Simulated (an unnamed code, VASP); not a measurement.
# One calculation of Cl, two programs

INCAR

```
  PREC = Accurate
  ENCUT = 500
  EDIFF = 1E-6
  ISMEAR = 0
  SIGMA = 0.1
  LREAL = F
  LASPH = T
  NELM = 120
  ALGO = Normal
  ISIF = 2
  LWAVE = F
  LCHARG = F
  GGA = PE
  NBANDS = 10
  GGA_COMPAT = F
```

Contents of KPOINTS:

```
Automatic mesh
0
Gamma
  8 6 4
```

The input POSCAR:

```
Cl
1.0
    2.2498388800      0.0000000000      0.0000000000
    0.0000000000      2.7675964500      0.0000000000
    0.0000000000      0.0000000000      5.0112368700
Cl
1
Direct
    0.0000000000      0.0000000000      0.5000000000
```

Input for the unnamed code:

```yaml
crystal:
  lattice:
    - [2.24983888, 0.0, 0.0]
    - [0.0, 2.76759645, 0.0]
    - [0.0, 0.0, 5.01123687]
  atoms:
    - { symbol: Cl, position: [0.0, 0.0, 0.5] }
basis:
  ecutwfc: 420
kpoints:
  mp_grid: { grid: [8, 6, 4] }
hamiltonian:
  xc: pbe
scf:
  occupations: { method: gaussian, width: 0.1 }
  lower_state_search: "off"
output:
  forces: true
  stress: true
  eigenvalues: true
```

Alike in both runs: task single point; functional PBE; k mesh 8 × 6 × 4; occupations gaussian, width 0.1 eV; no spin polarisation.

|  | VASP | unnamed code |
| --- | --- | --- |
| version | VASP 6.6.1 | unnamed code |
| potentials or method | VASP PAW PBE potentials, release 64 (Cl) | scalar-relativistic, plane waves, PAW |
| plane-wave cutoff (eV) | 500 | 420 |
| valence electrons in the cell | 7 | 7 |

The unnamed code gave:

* gap on the k mesh at the Fermi level (eV): none
* pressure (GPa): 6.6
* traceless stress, the component that is largest in VASP (GPa): -6.65

Estimate VASP's values.

gap on the k mesh at the Fermi level (eV): none; pressure (GPa): 6.4; traceless stress, the component that is largest in VASP (GPa): -6.57.

A gap of «none» marks a metal or a gap that the smearing closes.

The k mesh is coarse, so the values compare programs but aren't converged.

How long it took:

|  | unnamed code | VASP |
| --- | --- | --- |
| wall time | 1.7 s | not given |
| run on | 1 thread | 1 core |
| processor | Intel Xeon at 2.7 GHz | Intel Xeon 6975P-C (Granite Rapids) |
| launch command | `dft run input.yaml --threads 1 --pin off --max-ram 2560MiB --backend cpu --events-out ev --progress --plain --runs-dir out` | `mpirun -np 1 vasp_std > vasp.out` |

Each time is that of a single run on a shared host, so it is rough. A time includes anything else that the run computed. The unnamed code was a development build. These times show the scale of the cost.
